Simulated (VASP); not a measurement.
## W4C: single point with PBE

System: W4C, a slab with vacuum.

```xyz
5
Lattice="3.1837 0.0000 0.0000 0.0000 3.1837 0.0000 0.0000 0.0000 20.1426" Properties=species:S:1:pos:R:3 pbc="T T T"
W     1.5918    1.5918    4.0000
W     0.0000    0.0000    5.5918
W     1.5918    1.5918    7.2502
W     0.0000    0.0000    8.6426
C     0.3980    0.7959   10.2729
```

```yaml
Program: VASP 6.6.1
Task: single point
Functional: PBE
Potentials_or_basis: VASP PAW PBE potentials, release 64 (W_sv, C)
Cutoff: 520 eV
k_mesh: 8 × 8 × 1
Occupations: gaussian, width 0.1 eV
Spin: no spin polarisation
Dipole_correction: yes
Further_INCAR_settings: ALGO = Normal; EDIFF = 1e-06; NBANDS = 38
```

```yaml
Largest_force: 2.270 eV/Å
Band_gap_on_the_k_mesh: zero (bands 30 and 31 overlap by 0.58 eV)
```

Forces in eV/Å, atoms in the order of the input:
```
W   -0.019 -0.036  2.169
W    0.122  0.175 -2.260
W   -0.351 -0.266 -1.760
W   -0.223 -1.071  1.757
C    0.472  1.198  0.093
```

Levels at points of the mesh, in eV from the Fermi level:
| k point | band 28 | band 29 | band 30 | band 31 | band 32 | band 33 |
| --- | --- | --- | --- | --- | --- | --- |
| (0.00, 0.00, 0.00) | -0.67 | -0.39 | -0.31 | 0.23 | 0.54 | 0.81 |
| (0.50, 0.00, 0.00) | -0.68 | -0.52 | 0.08 | 0.64 | 0.78 | 1.17 |
| (0.00, 0.50, 0.00) | -0.68 | -0.61 | 0.04 | 0.52 | 0.72 | 1.20 |
| (0.50, 0.50, 0.00) | -0.97 | -0.21 | 0.49 | 1.92 | 2.08 | 2.14 |

It took 2.7 min on 1 thread of Intel(R) Xeon(R) 6975P-C (Granite Rapids), on a shared host, peak memory 0.39 GiB.

Caveat: spin-orbit coupling is left out, which moves the levels of the heavy elements.
